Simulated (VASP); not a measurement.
Here is a VASP 6.6.1 calculation.

INCAR

```
ALGO = Normal
EDIFF = 1E-6
ENCUT = 520
GGA = PE
GGA_COMPAT = False
ISIF = 2
ISMEAR = 0
IVDW = 13
LASPH = True
LCHARG = True
LELF = True
LREAL = False
LVHAR = True
LWAVE = False
NBANDS = 11
NELM = 120
NELMDL = -8
PREC = Accurate
SIGMA = 0.005
```

KPOINTS

```
k-points
0
Gamma
  1 1 1
```

POSCAR

```
H2O
1.0
   12.0145847441      0.0000000000      0.0000000000
    0.0000000000     12.5145847441      0.0000000000
    0.0000000000      0.0000000000     13.0145847441
O H
1 2
Direct
    0.5067773200      0.5001991600      0.5299272700
    0.5021062600      0.5685485300      0.4951376300
    0.5034889600      0.4483116600      0.4747005300
```

Potentials or basis: VASP PAW PBE potentials, release 64 (O, H).

Command:

```sh
$ cat potpaw_PBE.64/O/POTCAR potpaw_PBE.64/H/POTCAR > POTCAR
$ mpirun -np 1 vasp_gam > vasp.out
```

**Question.** Predict the dispersion energy per atom.

**Answer.** -0.002 eV.

**Question.** Estimate the largest force.

**Answer.** 0.140 eV/Å.

**Question.** Estimate the gap between the frontier levels.

**Answer.** 6.22 eV.

Forces on the atoms (eV/Å):
```
O    0.008 -0.017  0.093
H   -0.005  0.138 -0.023
H   -0.003 -0.120 -0.069
```

The PBE+D4 single point behind this (3 atoms in its input) took 3.4 min (wall time) on one MPI rank of Intel Xeon 8481C. The host was shared, so the time is rough.
